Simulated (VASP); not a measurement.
# ZnS (P3m1) in VASP: electric field gradients with r2SCAN

Aim: the electric field gradients of ZnS with r2SCAN.

All numbers are computed with VASP 6.6.1; they aren't measurements. Logs are shortened: lines on timing, memory, paths and dates and some standing lists are left out, and cuts for length are marked.

## Step 1: The cell of the first run

Symmetry: P3m1, No. 156, trigonal system. The conventional cell has a = 3.808 Å, b = 3.808 Å, c = 43.625 Å, α = 90.00°, β = 90.00°, γ = 120.00°. Zn (site symmetry 3m) has 4 S at 2.33 Å within 3.1 Å. Within 3.1 Å of Zn (site symmetry 3m) lie 4 S at 2.33 Å. Zn (site symmetry 3m) has 4 S at 2.33 Å within 3.1 Å. Zn (site symmetry 3m) has 4 S at 2.33 Å within 3.1 Å. Zn (site symmetry 3m) has 4 S at 2.33 to 2.34 Å within 3.1 Å. Within 3.1 Å of Zn (site symmetry 3m) lie 4 S at 2.33 to 2.34 Å. Zn (site symmetry 3m) has 4 S at 2.33 Å within 3.1 Å. Zn (site symmetry 3m) has 4 S at 2.33 Å within 3.1 Å.

## Step 2: Electric field gradients, r2SCAN

The input, POSCAR:

```
ZnS
1.0
    3.8083171437      0.0000000000      0.0000000000
   -1.9041585718      3.2980993921      0.0000000000
    0.0000000000      0.0000000000     43.6251415000
Zn S
14 14
Direct
    0.0000000000      0.0000000000      0.1428991200
    0.6666666667      0.3333333333      0.0714804500
    0.0000000000      0.0000000000      0.5714154500
    0.3333333333      0.6666666667      0.2143217000
    0.3333333333      0.6666666667      0.7857332600
    0.6666666667      0.3333333333      0.6428990600
    0.6666666667      0.3333333333      0.4286660900
    0.0000000000      0.0000000000      0.8572013900
    0.6666666667      0.3333333333      0.9286019000
    0.0000000000      0.0000000000      0.7143563700
    0.6666666667      0.3333333333      0.2857094200
    0.0000000000      0.0000000000      0.3571828100
    0.3333333333      0.6666666667      0.0000256600
    0.3333333333      0.6666666667      0.5000280300
    0.3333333333      0.6666666667      0.5535239300
    0.6666666667      0.3333333333      0.4821316100
    0.0000000000      0.0000000000      0.1964006300
    0.6666666667      0.3333333333      0.3391892100
    0.0000000000      0.0000000000      0.9106885300
    0.3333333333      0.6666666667      0.8392959900
    0.0000000000      0.0000000000      0.7677829700
    0.3333333333      0.6666666667      0.2678197700
    0.6666666667      0.3333333333      0.6964519700
    0.0000000000      0.0000000000      0.4107399500
    0.3333333333      0.6666666667      0.0535846700
    0.0000000000      0.0000000000      0.6248979900
    0.6666666667      0.3333333333      0.9820625500
    0.6666666667      0.3333333333      0.1249665000
```

The input, INCAR.step1:

```
PREC     = Accurate       # precision mode
ENCUT    = 520            # plane-wave cutoff, eV
ISMEAR   = -1             # smearing method
SIGMA    = 0.02           # smearing width, eV
LREAL    = Auto         
LASPH    = True           # aspherical terms in the spheres
NELM     = 60             # most SCF steps
NBANDS   = 146            # bands
GGA      = PE             # functional
ALGO     = Normal         # electronic algorithm
EDIFF    = 1E-4           # SCF threshold, eV
LWAVE    = True           # write WAVECAR
LCHARG   = False          # write CHGCAR
LUSENCCL = False
```

The input, INCAR.step2:

```
PREC     = Accurate       # precision mode
ENCUT    = 520            # plane-wave cutoff, eV
EDIFF    = 1E-8           # SCF threshold, eV
ISMEAR   = -1             # smearing method
SIGMA    = 0.02           # smearing width, eV
LREAL    = Auto         
LASPH    = True           # aspherical terms in the spheres
NELM     = 60             # most SCF steps
ALGO     = Normal         # electronic algorithm
ISIF     = 2              # what is computed and relaxed
LWAVE    = False          # write WAVECAR
LCHARG   = False          # write CHGCAR
METAGGA  = R2SCAN         # meta-GGA
LMIXTAU  = True         
LEFG     = True         
NBANDS   = 146            # bands
ISTART   = 1            
LUSENCCL = False
```

The input, KPOINTS:

```
Automatic mesh
0
Gamma
  8 8 1
```

Potentials or basis: VASP PAW PBE potentials, release 64 (Zn, S).

Started as:

```bash
> cat potpaw_PBE.64/Zn/POTCAR potpaw_PBE.64/S/POTCAR > POTCAR
> cp INCAR.step1 INCAR
> mpirun -np 1 vasp_std > vasp.out
> cp INCAR.step2 INCAR
> mpirun -np 1 vasp_std > vasp.out
```

OUTCAR:

```text
PREC = Accurate
   ENCUT = 520
   EDIFF = 1E-8
   ISMEAR = -1
   LREAL = Auto
   LASPH = True
   NELM = 60
   ISIF = 2
   METAGGA = R2SCAN
   ISTART = 1

 ion  position               nearest neighbor table
   1  0.000  0.000  0.143-  28 2.33  28 2.33  28 2.33  17 2.33
   2  0.667  0.333  0.071-  25 2.33  25 2.33  25 2.33  28 2.33
   3  0.000  0.000  0.571-  15 2.33  15 2.33  15 2.33  26 2.33
   4  0.333  0.667  0.214-  17 2.33  17 2.33  17 2.33  22 2.33
   5  0.333  0.667  0.786-  21 2.33  21 2.33  21 2.33  20 2.34
   6  0.667  0.333  0.643-  26 2.33  26 2.33  26 2.33  23 2.34
[... 20 lines left out ...]
  27  0.667  0.333  0.982-   9 2.33  13 2.33  13 2.33  13 2.33
  28  0.667  0.333  0.125-   2 2.33   1 2.33   1 2.33   1 2.33

  LATTYP: Found a hexagonal cell.
 ALAT       =     3.8083171437
 C/A-ratio  =    11.4552280847

  Lattice vectors:

 A1 = (   3.8083171437,   0.0000000000,   0.0000000000)
 A2 = (  -1.9041585718,   3.2980993921,   0.0000000000)
 A3 = (   0.0000000000,   0.0000000000,  43.6251415000)

Analysis of symmetry for initial positions (statically):
=====================================================================
 Subroutine PRICEL returns:
 Original cell was already a primitive cell.

 Routine SETGRP: Setting up the symmetry group for a
 hexagonal supercell.

 Subroutine GETGRP returns: Found  6 space group operations
 (whereof  6 operations were pure point group operations)
 out of a pool of 24 trial point group operations.

The static configuration has the point symmetry C_3v.

Analysis of symmetry for dynamics (positions and initial velocities):
=====================================================================
 Subroutine PRICEL returns:
 Original cell was already a primitive cell.

 Routine SETGRP: Setting up the symmetry group for a
 hexagonal supercell.

 Subroutine GETGRP returns: Found  6 space group operations
 (whereof  6 operations were pure point group operations)
 out of a pool of 24 trial point group operations.

The dynamic configuration has the point symmetry C_3v.
[... 197 lines left out ...]
      6     -11.4969      2.00000
[... 1399 lines left out ...]
    137       7.4756      0.00000
    138       7.5155      0.00000
 [bands above 138 left out]

------------------------ aborting loop because EDIFF is reached ----------------------------------------

  FORCE on cell =-STRESS in cart. coord.  units (eV):
  Direction    XX          YY          ZZ          XY          YZ          ZX
  --------------------------------------------------------------------------------------
  -------------------------------------------------------------------------------------
  Total        0.0749394      0.0749394     -0.0260287      0.0000000      0.0000000     -0.0000000
  in kB        0.2191225      0.2191225     -0.0761078      0.0000000      0.0000000     -0.0000000
  external PRESSURE =       0.1207124 kB  Pullay stress =       0.0000000 kB

 VOLUME and BASIS-vectors are now :
 -----------------------------------------------------------------------------
  energy-cutoff  :      520.00
  volume of cell :      547.94
      direct lattice vectors                 reciprocal lattice vectors
     3.808317144  0.000000000  0.000000000     0.262583173  0.151602466 -0.000000000
    -1.904158572  3.298099392  0.000000000     0.000000000  0.303204931  0.000000000
     0.000000000  0.000000000 43.625141500     0.000000000 -0.000000000  0.022922562

 POSITION                                       TOTAL-FORCE (eV/Angst)
 -----------------------------------------------------------------------------------
      0.00000      0.00000      6.23399        -0.000000      0.000000      0.010272
      1.90416      1.09937      3.11834        -0.000000      0.000000     -0.002868
      0.00000      0.00000     24.92808        -0.000000      0.000000     -0.027223
     -0.00000      2.19873      9.34981         0.000000      0.000000     -0.000114
     -0.00000      2.19873     34.27772         0.000000      0.000000      0.023554
      1.90416      1.09937     28.04656         0.000000      0.000000     -0.026165
[... 20 lines left out ...]
      1.90416      1.09937     42.84262         0.000000     -0.000000      0.003639
      1.90416      1.09937      5.45168         0.000000      0.000000      0.007920
 -----------------------------------------------------------------------------------
    total drift:                                0.000023     -0.000021     -0.027196

  FREE ENERGIE OF THE ION-ELECTRON SYSTEM (eV)
  ---------------------------------------------------
  free  energy   TOTEN  =      -264.1233189772 eV

  energy  without entropy=     -264.1233189772  energy(sigma->0) =     -264.12331898

 Electric field gradients (V/A^2)
---------------------------------------------------------------------
 ion       V_xx      V_yy      V_zz      V_xy      V_xz      V_yz
---------------------------------------------------------------------
   1      -0.005    -0.004     0.008     0.001    -0.000     0.000
   2      -0.277    -0.271     0.548     0.006     0.000    -0.000
   3      -0.087    -0.086     0.174     0.001    -0.000     0.000
   4      -0.005     0.002     0.003     0.006     0.000    -0.000
   5       0.328     0.335    -0.663     0.006    -0.000     0.000
   6       0.449     0.455    -0.904     0.005    -0.000     0.000
[... 20 lines left out ...]
  27      -0.516    -0.517     1.033    -0.000     0.000    -0.000
  28      -0.409    -0.410     0.819    -0.000     0.000    -0.000
---------------------------------------------------------------------

 Electric field gradients after diagonalization (V/A^2)
 (convention: |V_zz| > |V_xx| > |V_yy|)
----------------------------------------------------------------------
 ion       V_xx      V_yy      V_zz     asymmetry (V_yy - V_xx)/ V_zz
----------------------------------------------------------------------
   1      -0.005    -0.003     0.008       0.283
   2      -0.281    -0.268     0.548       0.023
   3      -0.088    -0.086     0.174       0.013
   4       0.005     0.003    -0.008       0.220
   5       0.338     0.325    -0.663       0.020
   6       0.458     0.446    -0.904       0.014
[... 20 lines left out ...]
  27      -0.517    -0.516     1.033       0.001
  28      -0.410    -0.409     0.819       0.001
----------------------------------------------------------------------

           NMR quadrupolar parameters

 Cq : quadrupolar parameter    Cq=e*Q*V_zz/h
 eta: asymmetry parameters     (V_yy - V_xx)/ V_zz
 Q  : nuclear electric quadrupole moment in mb (millibarn)
----------------------------------------------------------------------
 ion       Cq(MHz)       eta       Q (mb)
----------------------------------------------------------------------
   1       0.000       0.283       1.000
   2       0.001       0.023       1.000
   3       0.000       0.013       1.000
   4      -0.000       0.220       1.000
   5      -0.002       0.020       1.000
   6      -0.002       0.014       1.000
[... 20 lines left out ...]
  27       0.002       0.001       1.000
  28       0.002       0.001       1.000
----------------------------------------------------------------------
```

OUTCAR.step1:

```text
PREC = Accurate
   ENCUT = 520
   ISMEAR = -1
   LREAL = Auto
   LASPH = True
[... 1697 lines left out ...]
     -0.00000      2.19873     34.27772        -0.000000     -0.000000     -0.001243
      1.90416      1.09937     28.04656         0.000000     -0.000000     -0.008651
[... 20 lines left out ...]
      1.90416      1.09937     42.84262         0.000000     -0.000000      0.000881
      1.90416      1.09937      5.45168         0.000000     -0.000000      0.007109
 -----------------------------------------------------------------------------------
    total drift:                                0.000001     -0.000012     -0.003626

  FREE ENERGIE OF THE ION-ELECTRON SYSTEM (eV)
  ---------------------------------------------------
  free  energy   TOTEN  =       -95.7915716932 eV

  energy  without entropy=      -95.7915716932  energy(sigma->0) =      -95.79157169
```

Wall time 11 min (1 × NVIDIA H100 80GB with 1 thread of Intel Xeon Platinum 8481C at 2.70GHz (Sapphire Rapids), shared host); peak memory 1.8 GiB.

Results:

| Property | Result |
| --- | --- |
| Free energy | -264.1233 eV |
| Pressure | 0.0 GPa |
| Largest force | 0.027 eV/Å |
| Band gap on the k mesh | 2.73 eV |
| Largest electric field gradient by atom | Zn +0.0, +0.5, +0.2, -0.0, -0.7, -0.9, +0.3, -0.1, -0.8, +0.1 (each value once); S +0.6, +0.7, +1.2, +0.8, +2.3, +0.9, +2.4, +1.0 (each value once) V/Å² |

Forces on the atoms (eV/Å):
```
Zn   0.000  0.000  0.010
Zn   0.000  0.000 -0.003
Zn   0.000  0.000 -0.027
Zn   0.000  0.000  0.000
Zn   0.000  0.000  0.024
Zn   0.000  0.000 -0.026
Zn   0.000  0.000 -0.010
Zn   0.000  0.000  0.006
Zn   0.000  0.000 -0.021
Zn   0.000  0.000  0.000
Zn   0.000  0.000 -0.012
Zn   0.000  0.000 -0.006
Zn   0.000  0.000 -0.005
Zn   0.000  0.000 -0.005
S    0.000  0.000 -0.003
S    0.000  0.000  0.010
S    0.000  0.000  0.010
S    0.000  0.000  0.001
S    0.000  0.000  0.000
S    0.000  0.000  0.009
S    0.000  0.000  0.009
S    0.000  0.000  0.005
S    0.000  0.000  0.010
S    0.000  0.000  0.006
S    0.000  0.000  0.010
S    0.000  0.000 -0.003
S    0.000  0.000  0.004
S    0.000  0.000  0.008
```

Electric field gradients, principal values (V/Å²):
| atom | least | middle | greatest (by size) |
| --- | --- | --- | --- |
| 1 Zn | -0.003 | -0.005 | 0.008 |
| 2 Zn | -0.268 | -0.281 | 0.548 |
| 3 Zn | -0.086 | -0.088 | 0.174 |
| 4 Zn | 0.003 | 0.005 | -0.008 |
| 5 Zn | 0.325 | 0.338 | -0.663 |
| 6 Zn | 0.446 | 0.458 | -0.904 |
| 7 Zn | -0.130 | -0.143 | 0.272 |
| 8 Zn | -0.247 | -0.250 | 0.497 |
| 9 Zn | 0.033 | 0.045 | -0.078 |
| 10 Zn | -0.091 | -0.093 | 0.183 |
| 11 Zn | -0.069 | -0.082 | 0.151 |
| 12 Zn | 0.420 | 0.423 | -0.843 |
| 13 Zn | 0.378 | 0.391 | -0.769 |
| 14 Zn | -0.029 | -0.042 | 0.071 |
| 15 S | -0.289 | -0.290 | 0.579 |
| 16 S | -0.320 | -0.321 | 0.641 |
| 17 S | -0.366 | -0.367 | 0.733 |
| 18 S | -0.583 | -0.584 | 1.167 |
| 19 S | -0.381 | -0.382 | 0.763 |
| 20 S | -1.171 | -1.172 | 2.342 |
| 21 S | -0.471 | -0.472 | 0.942 |
| 22 S | -0.305 | -0.306 | 0.611 |
| 23 S | -1.173 | -1.173 | 2.346 |
| 24 S | -1.222 | -1.223 | 2.445 |
| 25 S | -1.154 | -1.155 | 2.309 |
| 26 S | -0.615 | -0.616 | 1.230 |
| 27 S | -0.516 | -0.517 | 1.033 |
| 28 S | -0.409 | -0.410 | 0.819 |

Caveat: without QUAD_EFG the Cq values of the log hold for a quadrupole moment of 1 mb, not for the nuclei; the PAW data sets were made with another functional, which shifts forces and pressure a little.
